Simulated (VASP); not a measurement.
A run of VASP 6.6.1:

Contents of INCAR:

```
  ALGO = Normal
  EDIFF = 1E-6
  ENCUT = 520
  GGA = PS
  ISIF = 2
  ISMEAR = 0
  LASPH = T
  LCHARG = F
  LREAL = Auto
  LWAVE = F
  NBANDS = 93
  NELM = 80
  PREC = Accurate
  SIGMA = 0.1
```

KPOINTS

```
k-points
0
Gamma
  6 6 6
```

Contents of POSCAR:

```
Sb7Mo3
1.0
   -4.7695754614      4.7695754614      4.7695754614
    4.7695754614     -4.7695754614      4.7695754614
    4.7695754614      4.7695754614     -4.7695754614
Sb Mo
14 6
Direct
    0.7500000000      0.2500000000      0.5000000000
    0.5000000000      0.2500000000      0.7500000000
    0.5000000000      0.7500000000      0.2500000000
    0.2500000000      0.5000000000      0.7500000000
    0.7500000000      0.5000000000      0.2500000000
    0.2500000000      0.7500000000      0.5000000000
    0.3221159558      0.3221159558      0.3221159558
    0.0000000000      0.0000000000      0.3221159558
    0.3221159558      0.0000000000      0.0000000000
    0.0000000000      0.3221159558      0.0000000000
    0.6778840442      0.0000000000      0.0000000000
    0.0000000000      0.6778840442      0.0000000000
    0.0000000000      0.0000000000      0.6778840442
    0.6778840442      0.6778840442      0.6778840442
    0.3423432922      0.3423432922      0.0000000000
    0.0000000000      0.3423432922      0.3423432922
    0.0000000000      0.6576567078      0.6576567078
    0.6576567078      0.0000000000      0.6576567078
    0.3423432922      0.0000000000      0.3423432922
    0.6576567078      0.6576567078      0.0000000000
```

Potentials or basis: VASP PAW PBE potentials, release 64 (Sb, Mo_sv).

Command:

```console
$ cat potpaw_PBE.64/Sb/POTCAR potpaw_PBE.64/Mo_sv/POTCAR > POTCAR
$ mpirun -np 1 vasp_std > vasp.out
```

Hardware: 1 thread of Intel(R) Xeon(R) Platinum 8259CL CPU @ 2.50GHz (Skylake/Cascade Lake), on a shared host.

**Question.** Estimate the wall time of this run.

**Answer.** Wall time 41 min on 1 thread of Intel(R) Xeon(R) Platinum 8259CL CPU @ 2.50GHz (Skylake/Cascade Lake) (shared host), peak memory 0.78 GiB. Counts: scf iterations 14, k points 16.
